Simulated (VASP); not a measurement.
A run of VASP 6.6.1 is set up as follows.

The input INCAR:

```
  ALGO = Normal
  DIPOL = 0.5 0.5 0.507
  EDIFF = 1E-6
  ENCUT = 400
  GGA = PS
  GGA_COMPAT = F
  IDIPOL = 3
  ISIF = 2
  ISMEAR = 1
  IVDW = 12
  LASPH = T
  LCHARG = F
  LDIPOL = T
  LREAL = F
  LWAVE = F
  NBANDS = 37
  NELM = 120
  NELMDL = -8
  PREC = Accurate
  SIGMA = 0.1
```

KPOINTS

```
k-points
0
Gamma
  12 12 1
```

Contents of POSCAR:

```
Hf3MoSeS
1.0
    3.1756135791      0.0000000000      0.0000000000
   -1.5878067895      2.7501620321      0.0000000000
    0.0000000000      0.0000000000     25.0302564754
Hf S Mo Se
3 1 1 1
Direct
    0.6666666667      0.3333333333      0.2796615371
    0.3333333333      0.6666666667      0.3735228222
    0.6666666667      0.3333333333      0.4720445363
    0.6666666667      0.3333333333      0.5746504578
    0.0000000000      1.0000000000      0.6373148290
    0.6666666667      0.3333333333      0.7054505961
```

Potentials or basis: VASP PAW PBE potentials, release 64 (Hf_pv, S, Mo_sv, Se).

Command:

```sh
$ cat potpaw_PBE.64/Hf_pv/POTCAR potpaw_PBE.64/S/POTCAR potpaw_PBE.64/Mo_sv/POTCAR potpaw_PBE.64/Se/POTCAR > POTCAR
$ mpirun -np 1 vasp_std > vasp.out
```

(1) Predict the largest force.

(2) What does it give for the dispersion energy per atom?

(3) Estimate the band gap on the k mesh.

## Answers

(1) 0.050 eV/Å.

(2) -0.386 eV.

(3) zero (bands 28 and 29 overlap by 1.39 eV).

Caveat: the PAW data sets were made with another functional, which shifts forces and pressure a little; spin-orbit coupling is left out, which moves the levels of the heavy elements.

The PBEsol+D3(BJ) single point behind this (6 atoms in its input) took 9 min (wall time) on one MPI rank of Intel Xeon 8481C. The host was shared with other jobs, which can slow a run.
